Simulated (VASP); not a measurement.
**CuO: elastic constants with PBEsol**

The system is CuO.

```
Cu O
1.0
     2.34185   -1.71130    0.00000
     2.34185    1.71130    0.00000
    -0.85003    0.00000    5.05787
Cu O
2 2
Direct
  0.50000 0.00000 0.50000
  0.00000 0.50000 0.00000
  0.41840 0.58160 0.75000
  0.58160 0.41840 0.25000
```

* Program: VASP 6.6.1
* Task: elastic constants
* Functional: PBEsol
* Potentials or basis: VASP PAW PBE potentials, release 64 (Cu, O)
* Cutoff: 600 eV
* k mesh: 7 × 7 × 4
* Occupations: fermi-dirac, width 0.05 eV
* Spin: no spin polarisation
* Dipole correction: no
* Ions in elastic constants: relaxed
* Further INCAR settings: ALGO = Normal; EDIFF = 1e-08; IBRION = 6; POTIM = 0.015; NSW = 1; ISIF = 3

```yaml
Voigt_bulk_modulus: 158 GPa
Highest_phonon_frequency_at_Γ_LO-TO_splitting_left_out: 487 cm⁻¹
```

Phonon frequencies in cm⁻¹ (negative: imaginary):
| q point | frequencies |
| --- | --- |
| (0.000, 0.000, 0.000) | 0 0 0 139 157 283 288 310 402 454 480 487 |

Elastic tensor in Voigt notation (GPa, in the Cartesian axes of the cell as first typed):
```
248 138 158   0 -35   0
138  98  98   0 -31   0
158  98 289   0 -69   0
  0   0   0  16   0  -3
-35 -31 -69   0  43   0
  0   0   0  -3   0  58
```

Clamped-ion elastic tensor (GPa):
```
248 141 161   0 -32   0
141 130 132   0   0   0
161 132 325   0 -36   0
  0   0   0  56   0  13
-32   0 -36   0  72   0
  0   0   0  13   0  65
```

Run time: 55 min on 1 thread of AMD EPYC 7R43 64-Core Processor (Zen 3), with other jobs on the host, peak memory 0.31 GiB.

Note on the elastic constants: the pressures along x, y and z are −2.6, 0.00 and −3.8 GPa, with shear stresses of up to 0.52 GPa, from the first "in kB" line of OUTCAR. VASP's IBRION = 6 tables leave the pressure out of the nine constants of the upper-left block (C11, C12, …, C33). This is a convention, and it matters only for a stressed cell: the moduli and the test of stability need the slopes of stress against strain, which include it. So each of those nine had the mean of the pressures along its two axes added, and the others, such as C44, are unchanged. For a stress that isn't hydrostatic this is approximate, and the constants may still be off by about 3.8 GPa. That makes C11 248 GPa in place of 251, and the Voigt bulk modulus 158 GPa in place of 160.

Caveat: the cell is under stress, which shifts elastic constants; the PAW data sets were made with another functional, which shifts forces and pressure a little.
